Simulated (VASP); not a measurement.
# Ti (Cmme) in VASP: further runs, part 2 of 2

VASP 6.6.1. The steps go on from the part before.

## 3. Single point, PBEsol

This run uses another cell than the first one, of 20.53 Å³/atom.

Input file INCAR:

```
PREC = Accurate
ENCUT = 500
EDIFF = 1E-6
ISMEAR = -4
SIGMA = 0.15
LREAL = False
LASPH = True
NELM = 120
ALGO = Normal
ISIF = 2
LWAVE = False
LCHARG = False
GGA = PS
NBANDS = 32
GGA_COMPAT = False
```

Input file KPOINTS:

```
regular mesh
0
Gamma
  17 17 5
```

Input file POSCAR:

```
Ti
1.0
   -1.6410000000      1.6410000000     -1.6410000000
   -1.6410000000     -1.6410000000      1.6410000000
    0.0000000000      7.6246601718      7.6246601718
Ti
4
Direct
    0.0000000000      0.0000000000      0.7532794735
    0.5000000000      0.5000000000      0.1076113534
    0.0000000000      0.0000000000      0.3228340601
    0.5000000000      0.5000000000      0.5380567668
```

Potentials or basis: VASP PAW PBE potentials, release 64 (Ti_sv).

Started as:

```console
cat potpaw_PBE.64/Ti_sv/POTCAR > POTCAR
mpirun -np 1 vasp_std > vasp.out
```

OUTCAR:

```text
PREC = Accurate
   ENCUT = 500
   EDIFF = 1E-6
   ISMEAR = -4
   LREAL = False
   LASPH = True
   NELM = 120
   ISIF = 2
   GGA = PS

 ion  position               nearest neighbor table
   1  0.000  0.000  0.753-   4 2.84   4 2.84
   2  0.500  0.500  0.108-   3 2.84   3 2.84
   3  0.000  0.000  0.323-   2 2.84   4 2.84   2 2.84   4 2.84
   4  0.500  0.500  0.538-   3 2.84   3 2.84   1 2.84   1 2.84

  LATTYP: Found a base centered orthorhombic cell.
 ALAT       =     3.2820000000
 B/A-ratio  =     1.4142135624
 C/A-ratio  =     3.2854655160

  Lattice vectors:

 A1 = (  -1.6410000000,   1.6410000000,  -1.6410000000)
 A2 = (  -1.6410000000,  -1.6410000000,   1.6410000000)
 A3 = (   0.0000000000,   7.6246601718,   7.6246601718)

Analysis of symmetry for initial positions (statically):
=====================================================================
 Subroutine PRICEL returns:
 Original cell was already a primitive cell.

 Routine SETGRP: Setting up the symmetry group for a
 base centered orthorhombic supercell.

 Subroutine GETGRP returns: Found  8 space group operations
 (whereof  4 operations were pure point group operations)
 out of a pool of  8 trial point group operations.

The static configuration has the point symmetry C_2v.
 The point group associated with its full space group is D_2h.

Analysis of symmetry for dynamics (positions and initial velocities):
=====================================================================
 Subroutine PRICEL returns:
 Original cell was already a primitive cell.

 Routine SETGRP: Setting up the symmetry group for a
 base centered orthorhombic supercell.

 Subroutine GETGRP returns: Found  8 space group operations
 (whereof  4 operations were pure point group operations)
 out of a pool of  8 trial point group operations.

The dynamic configuration has the point symmetry C_2v.
 The point group associated with its full space group is D_2h.

 Subroutine INISYM returns: Found  8 space group operations
 (whereof  4 operations are pure point group operations),
 and found     1 'primitive' translations

----------------------------------------------------------------------------------------

                                     Primitive cell

  volume of cell :      82.1292

  direct lattice vectors                    reciprocal lattice vectors
    -1.641000000  1.641000000 -1.641000000    -0.304692261  0.152346130 -0.152346130
    -1.641000000 -1.641000000  1.641000000    -0.304692261 -0.152346130  0.152346130
     0.000000000  7.624660172  7.624660172     0.000000000  0.065576693  0.065576693

  length of vectors
     2.842295375  2.842295375 10.782897823     0.373170284  0.373170284  0.092739449

  position of ions in fractional coordinates (direct lattice)
     0.000000000  0.000000000  0.753279474
     0.500000000  0.500000000  0.107611353
     0.000000000  0.000000000  0.322834060
     0.500000000  0.500000000  0.538056767

  ion indices of the primitive-cell ions
   primitive index   ion index
                 1           1
                 2           2
                 3           3
                 4           4

----------------------------------------------------------------------------------------

 KPOINTS: regular mesh

Automatic generation of k-mesh.
 Grid dimensions read from file:
 generate k-points for:   17   17    5

 Generating k-lattice:

  Cartesian coordinates                     Fractional coordinates (reciprocal lattice)
    -0.017923074  0.008961537 -0.008961537     0.058823529  0.000000000  0.000000000
    -0.017923074 -0.008961537  0.008961537     0.000000000  0.058823529  0.000000000
     0.000000000  0.013115339  0.013115339     0.000000000  0.000000000  0.200000000

  Length of vectors
     0.021951193  0.021951193  0.018547890

  Shift w.r.t. Gamma in fractional coordinates (k-lattice)
     0.000000000  0.000000000  0.000000000

 TETIRR: Found   2175 inequivalent tetrahedra from     8670

 Subroutine IBZKPT returns following result:
 ===========================================

 Found    243 irreducible k-points:

 Following reciprocal coordinates:
            Coordinates               Weight
  0.000000  0.000000  0.000000      1.000000
  0.058824  0.000000  0.000000      4.000000
  0.117647  0.000000  0.000000      4.000000
  0.176471  0.000000  0.000000      4.000000
  0.235294  0.000000  0.000000      4.000000
  0.294118  0.000000  0.000000      4.000000
[... 16 lines left out ...]
 -0.176471  0.058824  0.000000      4.000000
 -0.117647  0.058824  0.000000      4.000000
 [... further k-points ...]
   k-points           NKPTS =    243   k-points in BZ     NKDIM =    243   number of bands    NBANDS=     32
   number of dos      NEDOS =    301   number of ions     NIONS =      4
   total plane-waves  NPLWV =  46080
   dimension x,y,z NGX =    24 NGY =   24 NGZ =   80
   dimension x,y,z NGXF=    48 NGYF=   48 NGZF=  160
   ions per type =               4
   NGX,Y,Z   is equivalent  to a cutoff of  14.04, 14.04, 12.33 a.u.
   NGXF,Y,Z  is equivalent  to a cutoff of  28.08, 28.08, 24.67 a.u.
 SYSTEM =  unknown system
   PREC   = accura    normal or accurate (medium, high low for compatibility)
   ISTART =      0    job   : 0-new  1-cont  2-samecut
   ICHARG =      2    charge: 1-file 2-atom 10-const
   ISPIN  =      1    spin polarized calculation?
   LNONCOLLINEAR =      F non collinear calculations
   LSORBIT =      F    spin-orbit coupling
   LASPH  =      T    aspherical Exc in radial PAW
   ENCUT  =  500.0 eV  36.75 Ry    6.06 a.u.   5.18  5.18 19.66*2*pi/ulx,y,z
   NELM   =    120;   NELMIN=  2; NELMDL= -5     # of ELM steps
   EDIFF  = 0.1E-05   stopping-criterion for ELM
   LREAL  =      F    real-space projection
   EDIFFG = 0.1E-04   stopping-criterion for IOM
   NSW    =      0    number of steps for IOM
   IBRION =     -1    ionic relax: 0-MD 1-quasi-New 2-CG
   NFREE  =      0    steps in history (QN), initial steepest desc. (CG)
   ISIF   =      2    stress and relaxation
   ISYM   =      2    0-nonsym 1-usesym 2-fastsym
   POTIM  = 0.5000    time-step for ionic-motion
   TEBEG  =    0.0;   TEEND  =   0.0 temperature during run
   PSTRESS=    0.0 pullay stress
   NELECT =      48.0000    total number of electrons
   NUPDOWN=      -1.0000    fix difference up-down
   EMIN   =  10.00;   EMAX   =-10.00  energy-range for DOS
   EFERMI =   0.00;   METHOD = LEGACY
   ISMEAR =    -4;   SIGMA  =   0.15  broadening in eV -4-tet -1-fermi 0-gaus
   EFERMI_NEDOS =   21; number of points for ismear=-14 and -15
   IALGO  =     38    algorithm
   IMIX   =      4    mixing-type and parameters
     AMIX     =   0.40;   BMIX     =  1.00
     AMIX_MAG =   1.60;   BMIX_MAG =  1.00
  volume/ion in A,a.u.               =      20.53       138.56
  Fermi-wavevector in a.u.,A,eV,Ry     =   1.368745  2.586554 25.490027  1.873464
  Thomas-Fermi vector in A             =   2.494682
   LORBIT       =      0    0 simple, 1 ext, 2 COOP (PROOUT), +10 PAW based schemes
   GGA     = PS    functional components
   LHFCALC =     F    Hartree Fock is set to
   AEXX    =    0.0000 exact exchange contribution
   IVDW    =     0    specifies the selected vdW correction
   LEPSILON=     F    determine dielectric tensor
   LRPA    =     F    only Hartree local field effects (RPA)
 non-spin polarized calculation
 Fermi weights with tetrahedron method witout Bloechl corrections
  energy-cutoff  :      500.00
  volume of cell :       82.13
 maximum number of plane-waves:      2105
 NGX is ok and might be reduce to    24

 number of electron      47.9999992 magnetization

 Free energy of the ion-electron system (eV)
  ---------------------------------------------------
  ext. energy  EPLUGINS =         0.00000000
  ---------------------------------------------------
  free energy    TOTEN  =       -31.70645746 eV

  energy without entropy =      -31.70645746  energy(sigma->0) =      -31.70645746

 E-fermi :   6.3048     XC(G=0): -10.7078

 val. band max:        6.3522585925   @ k =  -0.1176   0.1176   0.4000
 cond. band min:       6.2507508607   @ k =   0.1765   0.1765   0.0000
 fundamental gap:     -0.1015077318
 Fermi energy:         6.3048122873

 k-point     1 :       0.0000    0.0000    0.0000
  band No.  band energies     occupation
      1     -50.2766      2.00000
      2     -50.2757      2.00000
      3     -50.0011      2.00000
      4     -49.9393      2.00000
      5     -26.7643      2.00000
      6     -26.7143      2.00000
[... 829 lines left out ...]
     31       8.1339      0.00000
     32       8.3483      0.00000

 [... further k-points ...]
[... 5 lines left out ...]
  --------------------------------------------------------------------------------------
  -------------------------------------------------------------------------------------
  Total       -4.4785622     -5.8701998     -5.8701998     -0.0000000     -0.9821803      0.0000000
  in kB      -87.3678294   -114.5159074   -114.5159074     -0.0000000    -19.1603814      0.0000000
  external PRESSURE =    -105.4665480 kB  Pullay stress =       0.0000000 kB

 VOLUME and BASIS-vectors are now :
 -----------------------------------------------------------------------------
  energy-cutoff  :      500.00
  volume of cell :       82.13
      direct lattice vectors                 reciprocal lattice vectors
    -1.641000000  1.641000000 -1.641000000    -0.304692261  0.152346130 -0.152346130
    -1.641000000 -1.641000000  1.641000000    -0.304692261 -0.152346130  0.152346130
     0.000000000  7.624660172  7.624660172     0.000000000  0.065576693  0.065576693

 POSITION                                       TOTAL-FORCE (eV/Angst)
 -----------------------------------------------------------------------------------
      0.00000      5.74350      5.74350        -0.000000     -0.013043     -0.013043
     -1.64100      0.82050      0.82050         0.000000      0.013043      0.013043
      0.00000      2.46150      2.46150        -0.000000     -0.351365     -0.351365
     -1.64100      4.10250      4.10250        -0.000000      0.351365      0.351365
 -----------------------------------------------------------------------------------
    total drift:                               -0.000000     -0.000017     -0.000017

  FREE ENERGIE OF THE ION-ELECTRON SYSTEM (eV)
  ---------------------------------------------------
  free  energy   TOTEN  =       -31.7064574633 eV

  energy  without entropy=      -31.7064574633  energy(sigma->0) =      -31.70645746
```

stdout:

```text
POSCAR found type information on POSCAR Ti
 POSCAR found :  1 types and       4 ions
 scaLAPACK will be used
 -----------------------------------------------------------------------------
|                                                                             |
[... 23 lines left out ...]
|     occupations, so forces and stress will be inaccurate. We suggest        |
|     using a different smearing scheme ISMEAR = 1 or 2 for metals in         |
|     relaxations.                                                            |
|                                                                             |
 -----------------------------------------------------------------------------
```

It took 22 min on 1 thread of Oxide Virtual Turin-like, shared host; peak memory 0.5 GiB.

Results:

```yaml
Free_energy: -31.7065 eV
Pressure: -10.5 GPa
Largest_force: 0.497 eV/Å
Band_gap_on_the_k_mesh: zero (bands 24 and 25 overlap by 0.89 eV)
```

Forces on the atoms (eV/Å):
```
Ti   0.000 -0.013 -0.013
Ti   0.000  0.013  0.013
Ti   0.000 -0.351 -0.351
Ti   0.000  0.351  0.351
```

Caveat: the cell stands under tension; the PAW data sets were made with another functional, which shifts forces and pressure a little; tetrahedron occupations give inexact forces and stress in metals.
